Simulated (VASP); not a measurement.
# HfB2 (P6/mmm) in VASP: a series of runs

HfB2 is run at these levels: LDA; tasks: single point, relaxation of cell and atoms.

Program: VASP 6.6.1. These are calculated values, not measurements. Logs are shortened: lines on timing, memory, paths and dates and some standing lists are left out, and cuts for length are marked.

## (1) The cell of the first run

Symmetry: P6/mmm, No. 191, hexagonal system. Conventional cell: a = 3.103 Å, b = 3.103 Å, c = 3.422 Å, α = 90.00°, β = 90.00°, γ = 120.00°. Hf (site symmetry 6/mmm) has 12 B at 2.48 Å and 8 Hf at 3.10 to 3.42 Å within 3.5 Å. Within 2.5 Å of B (site symmetry -6m2) lie 3 B at 1.79 Å and 6 Hf at 2.48 Å.

## (2) Single point, LDA

File INCAR:

```
SYSTEM = HfB2
PREC = Accurate
ENCUT = 500
EDIFF = 1E-6
ISMEAR = -1
SIGMA = 0.15
LREAL = .False.
LASPH = .True.
NELM = 120
ALGO = Normal
ISIF = 2
LWAVE = .False.
LCHARG = .False.
NBANDS = 15
GGA_COMPAT = .False.
```

File KPOINTS:

```
Automatic mesh
0
Gamma
  12 12 10
  0 0 0
```

File POSCAR:

```
HfB2
1.0
    3.1033323696      0.0000000000      0.0000000000
   -1.5516661848      2.6875646685      0.0000000000
    0.0000000000      0.0000000000      3.4221228553
Hf B
1 2
Direct
    0.0000000000      0.0000000000      0.0000000000
    0.3333333333      0.6666666667      0.5000000000
    0.6666666667      0.3333333333      0.5000000000
```

Potentials or basis: VASP PAW LDA potentials, release 64 (Hf_pv, B).

Command:

```
$ cat potpaw_LDA.64/Hf_pv/POTCAR potpaw_LDA.64/B/POTCAR > POTCAR
$ mpirun -np 1 vasp_std > vasp.out
```

OUTCAR:

```text
SYSTEM = HfB2
   PREC = Accurate
   ENCUT = 500
   EDIFF = 1E-6
   ISMEAR = -1
   LREAL = .False.
   LASPH = .True.
   NELM = 120
   ISIF = 2

 ion  position               nearest neighbor table
   1  0.000  0.000  0.000-   2 2.48   3 2.48   2 2.48   3 2.48   3 2.48   3 2.48   2 2.48   2 2.48
                             3 2.48   3 2.48   2 2.48   2 2.48
   2  0.333  0.667  0.500-   3 1.79   3 1.79   3 1.79   1 2.48   1 2.48   1 2.48   1 2.48   1 2.48
                             1 2.48
   3  0.667  0.333  0.500-   2 1.79   2 1.79   2 1.79   1 2.48   1 2.48   1 2.48   1 2.48   1 2.48
                             1 2.48

  LATTYP: Found a hexagonal cell.
 ALAT       =     3.1033323696
 C/A-ratio  =     1.1027252153

  Lattice vectors:

 A1 = (   3.1033323696,   0.0000000000,   0.0000000000)
 A2 = (  -1.5516661848,   2.6875646685,   0.0000000000)
 A3 = (   0.0000000000,   0.0000000000,   3.4221228553)

Analysis of symmetry for initial positions (statically):
=====================================================================
 Subroutine PRICEL returns:
 Original cell was already a primitive cell.

 Routine SETGRP: Setting up the symmetry group for a
 hexagonal supercell.

 Subroutine GETGRP returns: Found 24 space group operations
 (whereof 24 operations were pure point group operations)
 out of a pool of 24 trial point group operations.

The static configuration has the point symmetry D_6h.

Analysis of symmetry for dynamics (positions and initial velocities):
=====================================================================
 Subroutine PRICEL returns:
 Original cell was already a primitive cell.

 Routine SETGRP: Setting up the symmetry group for a
 hexagonal supercell.

 Subroutine GETGRP returns: Found 24 space group operations
 (whereof 24 operations were pure point group operations)
 out of a pool of 24 trial point group operations.

The dynamic configuration has the point symmetry D_6h.

 Subroutine INISYM returns: Found 24 space group operations
 (whereof 24 operations are pure point group operations),
 and found     1 'primitive' translations

----------------------------------------------------------------------------------------

                                     Primitive cell

  volume of cell :      28.5419

  direct lattice vectors                    reciprocal lattice vectors
     3.103332370  0.000000000  0.000000000     0.322234257  0.186042035  0.000000000
    -1.551666185  2.687564668  0.000000000     0.000000000  0.372084070  0.000000000
     0.000000000  0.000000000  3.422122855     0.000000000  0.000000000  0.292216277

  length of vectors
     3.103332370  3.103332370  3.422122855     0.372084070  0.372084070  0.292216277

  position of ions in fractional coordinates (direct lattice)
     0.000000000  0.000000000  0.000000000
     0.333333333  0.666666667  0.500000000
     0.666666667  0.333333333  0.500000000

  ion indices of the primitive-cell ions
   primitive index   ion index
                 1           1
                 2           2
                 3           3

----------------------------------------------------------------------------------------

 KPOINTS: Automatic mesh

Automatic generation of k-mesh.
 Grid dimensions read from file:
 generate k-points for:   12   12   10

 Generating k-lattice:

  Cartesian coordinates                     Fractional coordinates (reciprocal lattice)
     0.026852855  0.015503503  0.000000000     0.083333333 -0.000000000  0.000000000
     0.000000000  0.031007006  0.000000000     0.000000000  0.083333333  0.000000000
     0.000000000  0.000000000  0.029221628     0.000000000  0.000000000  0.100000000

  Length of vectors
     0.031007006  0.031007006  0.029221628

  Shift w.r.t. Gamma in fractional coordinates (k-lattice)
     0.000000000  0.000000000  0.000000000

 Subroutine IBZKPT returns following result:
 ===========================================

 Found    114 irreducible k-points:

 Following reciprocal coordinates:
            Coordinates               Weight
  0.000000  0.000000  0.000000      1.000000
  0.083333 -0.000000  0.000000      6.000000
  0.166667 -0.000000  0.000000      6.000000
  0.250000 -0.000000  0.000000      6.000000
  0.333333  0.000000  0.000000      6.000000
  0.416667 -0.000000  0.000000      6.000000
[... 16 lines left out ...]
  0.250000 -0.000000  0.100000     12.000000
  0.333333  0.000000  0.100000     12.000000
 [... further k-points ...]
   k-points           NKPTS =    114   k-points in BZ     NKDIM =    114   number of bands    NBANDS=     15
   number of dos      NEDOS =    301   number of ions     NIONS =      3
   total plane-waves  NPLWV =  16128
   dimension x,y,z NGX =    24 NGY =   24 NGZ =   28
   dimension x,y,z NGXF=    48 NGYF=   48 NGZF=   56
   ions per type =               1   2
   NGX,Y,Z   is equivalent  to a cutoff of  12.86, 12.86, 13.60 a.u.
   NGXF,Y,Z  is equivalent  to a cutoff of  25.71, 25.71, 27.20 a.u.
 SYSTEM =  HfB2
   PREC   = accura    normal or accurate (medium, high low for compatibility)
   ISTART =      0    job   : 0-new  1-cont  2-samecut
   ICHARG =      2    charge: 1-file 2-atom 10-const
   ISPIN  =      1    spin polarized calculation?
   LNONCOLLINEAR =      F non collinear calculations
   LSORBIT =      F    spin-orbit coupling
   LASPH  =      T    aspherical Exc in radial PAW
   ENCUT  =  500.0 eV  36.75 Ry    6.06 a.u.   5.66  5.66  6.24*2*pi/ulx,y,z
   NELM   =    120;   NELMIN=  2; NELMDL= -5     # of ELM steps
   EDIFF  = 0.1E-05   stopping-criterion for ELM
   LREAL  =      F    real-space projection
   EDIFFG = 0.1E-04   stopping-criterion for IOM
   NSW    =      0    number of steps for IOM
   IBRION =     -1    ionic relax: 0-MD 1-quasi-New 2-CG
   NFREE  =      0    steps in history (QN), initial steepest desc. (CG)
   ISIF   =      2    stress and relaxation
   ISYM   =      2    0-nonsym 1-usesym 2-fastsym
   POTIM  = 0.5000    time-step for ionic-motion
   TEBEG  =    0.0;   TEEND  =   0.0 temperature during run
   PSTRESS=    0.0 pullay stress
   NELECT =      16.0000    total number of electrons
   NUPDOWN=      -1.0000    fix difference up-down
   EMIN   =  10.00;   EMAX   =-10.00  energy-range for DOS
   EFERMI =   0.00;   METHOD = LEGACY
   ISMEAR =    -1;   SIGMA  =   0.15  broadening in eV -4-tet -1-fermi 0-gaus
   EFERMI_NEDOS =   21; number of points for ismear=-14 and -15
   IALGO  =     38    algorithm
   IMIX   =      4    mixing-type and parameters
     AMIX     =   0.40;   BMIX     =  1.00
     AMIX_MAG =   1.60;   BMIX_MAG =  1.00
  volume/ion in A,a.u.               =       9.51        64.20
  Fermi-wavevector in a.u.,A,eV,Ry     =   1.349855  2.550857 24.791303  1.822109
  Thomas-Fermi vector in A             =   2.477408
   LORBIT       =      0    0 simple, 1 ext, 2 COOP (PROOUT), +10 PAW based schemes
   GGA     = CA    functional components
   LHFCALC =     F    Hartree Fock is set to
   AEXX    =    0.0000 exact exchange contribution
   IVDW    =     0    specifies the selected vdW correction
   LEPSILON=     F    determine dielectric tensor
   LRPA    =     F    only Hartree local field effects (RPA)
 non-spin polarized calculation
  energy-cutoff  :      500.00
  volume of cell :       28.54
 maximum number of plane-waves:       751
 NGX is ok and might be reduce to    24

 number of electron      16.0000000 magnetization

 Free energy of the ion-electron system (eV)
  ---------------------------------------------------
  ext. energy  EPLUGINS =         0.00000000
  ---------------------------------------------------
  free energy    TOTEN  =       -28.96405810 eV

  energy without entropy =      -28.94586431  energy(sigma->0) =      -28.95496120

 E-fermi :   8.0104     XC(G=0): -12.9104

 val. band max:        7.9281687055   @ k =   0.1667   0.1667   0.2000
 cond. band min:       8.0979397097   @ k =   0.0833   0.0833   0.3000
 fundamental gap:      0.1697710042
 Fermi energy:         8.0103783617

 k-point     1 :       0.0000    0.0000    0.0000
  band No.  band energies     occupation
      1     -22.3697      2.00000
      2     -21.8129      2.00000
      3     -21.8129      2.00000
      4      -5.7979      2.00000
      5       4.8995      2.00000
      6       4.9802      2.00000
      7       4.9802      2.00000
      8       5.3595      2.00000
      9      12.1260      0.00000
     10      12.1260      0.00000
     11      12.8449      0.00000
     12      12.8449      0.00000
     13      13.1610      0.00000
     14      13.1610      0.00000
     15      13.3853      0.00000

 k-point     2 :       0.0833   -0.0000    0.0000
  band No.  band energies     occupation
      1     -22.3593      2.00000
      2     -21.8765      2.00000
      3     -21.8268      2.00000
      4      -5.6415      2.00000
      5       4.5730      2.00000
      6       4.9826      2.00000
      7       5.0541      2.00000
      8       5.2052      2.00000
      9      11.6919      0.00000
     10      12.0169      0.00000
     11      12.1186      0.00000
     12      12.3383      0.00000
     13      13.7454      0.00000
     14      14.2052      0.00000
     15      14.3277      0.00000
[... 365 lines left out ...]
      3     -21.9131      2.00000
      4      -4.3639      2.00000
      5       2.3348      2.00000
      6       4.1276      2.00000
      7       4.7887      2.00000
      8       5.8586      2.00000
      9      10.0159      0.00000
     10      10.8375      0.00000
     11      12.1564      0.00000
     12      12.8005      0.00000
     13      14.6560      0.00000
     14      15.8317      0.00000
     15      17.4830      0.00000

 k-point    24 :       0.3333    0.0000    0.1000
  band No.  band energies     occupation
      1     -22.4811      2.00000
      2     -22.2820      2.00000
      3     -21.9635      2.00000
      4      -3.5127      2.00000
      5       1.0596      2.00000
      6       4.0726      2.00000
      7       4.5679      2.00000
      8       5.4786      2.00000
      9      10.3537      0.00000
     10      11.0995      0.00000
     11      11.6724      0.00000
     12      13.0507      0.00000
     13      15.0724      0.00000
     14      16.7492      0.00000
     15      19.4577      0.00000

 [... further k-points ...]

------------------------ aborting loop because EDIFF is reached ----------------------------------------

  FORCE on cell =-STRESS in cart. coord.  units (eV):
  Direction    XX          YY          ZZ          XY          YZ          ZX
  --------------------------------------------------------------------------------------
  -------------------------------------------------------------------------------------
  Total        0.0910201      0.0910201      0.1900781      0.0000000      0.0000000     -0.0000000
  in kB        5.1093457      5.1093457     10.6698853      0.0000000      0.0000000     -0.0000000
  external PRESSURE =       6.9628589 kB  Pullay stress =       0.0000000 kB

 VOLUME and BASIS-vectors are now :
 -----------------------------------------------------------------------------
  energy-cutoff  :      500.00
  volume of cell :       28.54
      direct lattice vectors                 reciprocal lattice vectors
     3.103332370  0.000000000  0.000000000     0.322234257  0.186042035  0.000000000
    -1.551666185  2.687564668  0.000000000     0.000000000  0.372084070  0.000000000
     0.000000000  0.000000000  3.422122855     0.000000000  0.000000000  0.292216277

 POSITION                                       TOTAL-FORCE (eV/Angst)
 -----------------------------------------------------------------------------------
      0.00000      0.00000      0.00000        -0.000000      0.000000      0.000000
     -0.00000      1.79171      1.71106         0.000000      0.000000      0.000000
      1.55167      0.89585      1.71106        -0.000000      0.000000      0.000000
 -----------------------------------------------------------------------------------
    total drift:                               -0.000000      0.000000      0.000000

  FREE ENERGIE OF THE ION-ELECTRON SYSTEM (eV)
  ---------------------------------------------------
  free  energy   TOTEN  =       -28.9640580958 eV

  energy  without entropy=      -28.9458643087  energy(sigma->0) =      -28.95496120
```

It took 43 s on 1 thread of Intel Xeon 8481C, shared host; peak memory 0.17 GiB.

Results:

```yaml
Free_energy: -28.9641 eV
Pressure: 0.7 GPa
Band_gap_on_the_k_mesh: zero (bands 8 and 9 overlap by 1.36 eV)
```

Stress tensor (GPa, compression positive):
```
0.51 0.00 0.00
0.00 0.51 0.00
0.00 0.00 1.07
```

Caveat: spin-orbit coupling is left out, which moves the levels of the heavy elements.

(Continued in part 2 of 3.)

The gap in the log of VASP goes by the Fermi energy; the results here count the filled bands.